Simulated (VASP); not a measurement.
# CuAu (P4/mmm) in VASP: single point with LDA

Aim: the single point of CuAu with LDA.

All numbers are computed with VASP 6.6.1; they aren't measurements. Logs are shortened: lines on timing, memory, paths and dates and some standing lists are left out, and cuts for length are marked.

**1. The cell of the first run**

It takes space group P4/mmm (No. 123, tetragonal). Conventional cell: a = 3.143 Å, b = 3.143 Å, c = 2.767 Å, α = 90.00°, β = 90.00°, γ = 90.00°. Within 3.5 Å of Cu (site symmetry 4/mmm) lie 8 Au at 2.62 Å and 6 Cu at 2.77 to 3.14 Å. Within 3.5 Å of Au (site symmetry 4/mmm) lie 8 Cu at 2.62 Å and 6 Au at 2.77 to 3.14 Å.

**2. Single point, LDA**

File INCAR:

```
SYSTEM = CuAu
PREC = Accurate
ENCUT = 600
EDIFF = 1E-6
ISMEAR = 1
SIGMA = 0.15
LREAL = .FALSE.
LASPH = .TRUE.
NELM = 120
ALGO = Normal
ISIF = 2
LWAVE = .FALSE.
LCHARG = .FALSE.
GGA = CA
NBANDS = 18
GGA_COMPAT = .FALSE.
```

File KPOINTS:

```
Automatic mesh
0
G
  4 4 3
  0 0 0
```

File POSCAR:

```
CuAu
1.0
    3.1434313218      0.0000000000      0.0000000000
    0.0000000000      3.1434313218      0.0000000000
    0.0000000000      0.0000000000      2.7665392068
Cu Au
1 1
Direct
    0.5000000000      0.5000000000      0.5000000000
    0.0000000000      0.0000000000      0.0000000000
```

Potentials or basis: VASP PAW LDA potentials, release 64 (Cu, Au).

Command:

```
$ cat potpaw_LDA.64/Cu/POTCAR potpaw_LDA.64/Au/POTCAR > POTCAR
$ mpirun -np 1 vasp_std > vasp.out
```

OUTCAR:

```text
SYSTEM = CuAu
   PREC = Accurate
   ENCUT = 600
   EDIFF = 1E-6
   ISMEAR = 1
   LREAL = .FALSE.
   LASPH = .TRUE.
   NELM = 120
   ISIF = 2
   GGA = CA

 ion  position               nearest neighbor table
   1  0.500  0.500  0.500-   2 2.62   2 2.62   2 2.62   2 2.62   2 2.62   2 2.62   2 2.62   2 2.62

   2  0.000  0.000  0.000-   1 2.62   1 2.62   1 2.62   1 2.62   1 2.62   1 2.62   1 2.62   1 2.62

  LATTYP: Found a simple tetragonal cell.
 ALAT       =     3.1434313218
 C/A-ratio  =     0.8801016862

  Lattice vectors:

 A1 = (   3.1434313218,   0.0000000000,   0.0000000000)
 A2 = (   0.0000000000,   3.1434313218,   0.0000000000)
 A3 = (   0.0000000000,   0.0000000000,   2.7665392068)

Analysis of symmetry for initial positions (statically):
=====================================================================
 Subroutine PRICEL returns:
 Original cell was already a primitive cell.

 Routine SETGRP: Setting up the symmetry group for a
 simple tetragonal supercell.

 Subroutine GETGRP returns: Found 16 space group operations
 (whereof 16 operations were pure point group operations)
 out of a pool of 16 trial point group operations.

The static configuration has the point symmetry D_4h.

Analysis of symmetry for dynamics (positions and initial velocities):
=====================================================================
 Subroutine PRICEL returns:
 Original cell was already a primitive cell.

 Routine SETGRP: Setting up the symmetry group for a
 simple tetragonal supercell.

 Subroutine GETGRP returns: Found 16 space group operations
 (whereof 16 operations were pure point group operations)
 out of a pool of 16 trial point group operations.

The dynamic configuration has the point symmetry D_4h.

 Subroutine INISYM returns: Found 16 space group operations
 (whereof 16 operations are pure point group operations),
 and found     1 'primitive' translations

----------------------------------------------------------------------------------------

                                     Primitive cell

  volume of cell :      27.3366

  direct lattice vectors                    reciprocal lattice vectors
     3.143431322  0.000000000  0.000000000     0.318123699  0.000000000  0.000000000
     0.000000000  3.143431322  0.000000000     0.000000000  0.318123699  0.000000000
     0.000000000  0.000000000  2.766539207     0.000000000  0.000000000  0.361462436

  length of vectors
[... 68 lines left out ...]
   NELM   =    120;   NELMIN=  2; NELMDL= -5     # of ELM steps
   EDIFF  = 0.1E-05   stopping-criterion for ELM
   LREAL  =      F    real-space projection
   EDIFFG = 0.1E-04   stopping-criterion for IOM
   NSW    =      0    number of steps for IOM
   IBRION =     -1    ionic relax: 0-MD 1-quasi-New 2-CG
   NFREE  =      0    steps in history (QN), initial steepest desc. (CG)
   ISIF   =      2    stress and relaxation
   ISYM   =      2    0-nonsym 1-usesym 2-fastsym
   POTIM  = 0.5000    time-step for ionic-motion
   TEBEG  =    0.0;   TEEND  =   0.0 temperature during run
   PSTRESS=    0.0 pullay stress
   NELECT =      22.0000    total number of electrons
   NUPDOWN=      -1.0000    fix difference up-down
   EMIN   =  10.00;   EMAX   =-10.00  energy-range for DOS
   EFERMI =   0.00;   METHOD = LEGACY
   ISMEAR =     1;   SIGMA  =   0.15  broadening in eV -4-tet -1-fermi 0-gaus
   EFERMI_NEDOS =   21; number of points for ismear=-14 and -15
   IALGO  =     38    algorithm
   IMIX   =      4    mixing-type and parameters
     AMIX     =   0.40;   BMIX     =  1.00
     AMIX_MAG =   1.60;   BMIX_MAG =  1.00
  volume/ion in A,a.u.               =      13.67        92.24
  Fermi-wavevector in a.u.,A,eV,Ry     =   1.522769  2.877617 31.549550  2.318827
  Thomas-Fermi vector in A             =   2.631304
   LORBIT       =      0    0 simple, 1 ext, 2 COOP (PROOUT), +10 PAW based schemes
   GGA     = CA    functional components
   LHFCALC =     F    Hartree Fock is set to
   AEXX    =    0.0000 exact exchange contribution
   IVDW    =     0    specifies the selected vdW correction
   LEPSILON=     F    determine dielectric tensor
   LRPA    =     F    only Hartree local field effects (RPA)
 non-spin polarized calculation
 Methfessel and Paxton  Order N= 1 SIGMA  =   0.15
  energy-cutoff  :      600.00
  volume of cell :       27.34
 maximum number of plane-waves:       928
 NGX is ok and might be reduce to    28

 number of electron      21.9999994 magnetization

 Free energy of the ion-electron system (eV)
  ---------------------------------------------------
  ext. energy  EPLUGINS =         0.00000000
  ---------------------------------------------------
  free energy    TOTEN  =        -9.53951164 eV

  energy without entropy =       -9.53783786  energy(sigma->0) =       -9.53895372

 E-fermi :   8.5263     XC(G=0): -13.3430

 val. band max:        8.4816163642   @ k =   0.5000   0.0000   0.3333
 cond. band min:      10.0819505597   @ k =   0.5000   0.2500   0.3333
 fundamental gap:      1.6003341955
 Fermi energy:         8.5262644277

 k-point     1 :       0.0000    0.0000    0.0000
  band No.  band energies     occupation
      1      -0.8753      2.00000
      2       2.5354      2.00000
      3       2.7685      2.00000
      4       4.7038      2.00000
      5       5.5680      2.00000
      6       5.5680      2.00000
[... 229 lines left out ...]
      5       5.8297      2.00000
      6       5.8297      2.00000
[... 10 lines left out ...]
     17      20.9255      0.00000
     18      20.9255      0.00000

------------------------ aborting loop because EDIFF is reached ----------------------------------------

  FORCE on cell =-STRESS in cart. coord.  units (eV):
  Direction    XX          YY          ZZ          XY          YZ          ZX
  --------------------------------------------------------------------------------------
  -------------------------------------------------------------------------------------
  Total        0.0897124      0.0897124      0.1318832      0.0000000     -0.0000000      0.0000000
  in kB        5.2579722      5.2579722      7.7295693      0.0000000     -0.0000000      0.0000000
  external PRESSURE =       6.0818379 kB  Pullay stress =       0.0000000 kB

 VOLUME and BASIS-vectors are now :
 -----------------------------------------------------------------------------
  energy-cutoff  :      600.00
  volume of cell :       27.34
      direct lattice vectors                 reciprocal lattice vectors
     3.143431322  0.000000000  0.000000000     0.318123699  0.000000000  0.000000000
     0.000000000  3.143431322  0.000000000     0.000000000  0.318123699  0.000000000
     0.000000000  0.000000000  2.766539207     0.000000000  0.000000000  0.361462436

 POSITION                                       TOTAL-FORCE (eV/Angst)
 -----------------------------------------------------------------------------------
      1.57172      1.57172      1.38327         0.000000      0.000000      0.000000
      0.00000      0.00000      0.00000         0.000000      0.000000      0.000000
 -----------------------------------------------------------------------------------
    total drift:                                0.000000      0.000000      0.000000

  FREE ENERGIE OF THE ION-ELECTRON SYSTEM (eV)
  ---------------------------------------------------
  free  energy   TOTEN  =        -9.5395116447 eV

  energy  without entropy=       -9.5378378581  energy(sigma->0) =       -9.53895372
```

stdout:

```text
POSCAR found type information on POSCAR CuAu
 POSCAR found :  2 types and       2 ions
 scaLAPACK will be used
 LDA part: xc-table for (Slater(with rela. corr.)+CA(PZ))
 , standard interpolation
 POSCAR, INCAR and KPOINTS ok, starting setup
 FFT: planning ... GRIDC
 FFT: planning ... GRID_SOFT
 FFT: planning ... GRID
 WAVECAR not read
 entering main loop
```

Wall time 8.5 s (1 thread of Intel Xeon 8481C, shared host); peak memory 0.14 GiB.

Results:

- Free energy: -9.5395 eV
- Pressure: 0.6 GPa
- Band gap on the k mesh: zero (bands 11 and 12 overlap by 4.97 eV)

Levels at points of the mesh, in eV from the Fermi level:
```tsv
k point	band 7	band 8	band 9	band 10	band 11	band 12	band 13	band 14	band 15	band 16
(0.00, 0.00, 0.00)	-1.92	-1.23	-0.79	-0.79	-0.63	6.54	6.54	10.97	12.85	15.14
(0.50, 0.00, 0.00)	-2.25	-2.15	-1.79	-1.56	-1.19	-1.07	12.92	13.09	14.21	16.40
(0.50, 0.50, 0.00)	-1.90	-1.41	-0.57	-0.57	-0.54	-0.54	3.24	5.74	16.99	16.99
```

Caveat: the k points lie up to 0.76 Å⁻¹ apart, too coarse for converged energies and pressures of a metal; spin-orbit coupling is left out, which moves the levels of the heavy elements.

The gap in the log of VASP goes by the Fermi energy; the results here count the filled bands.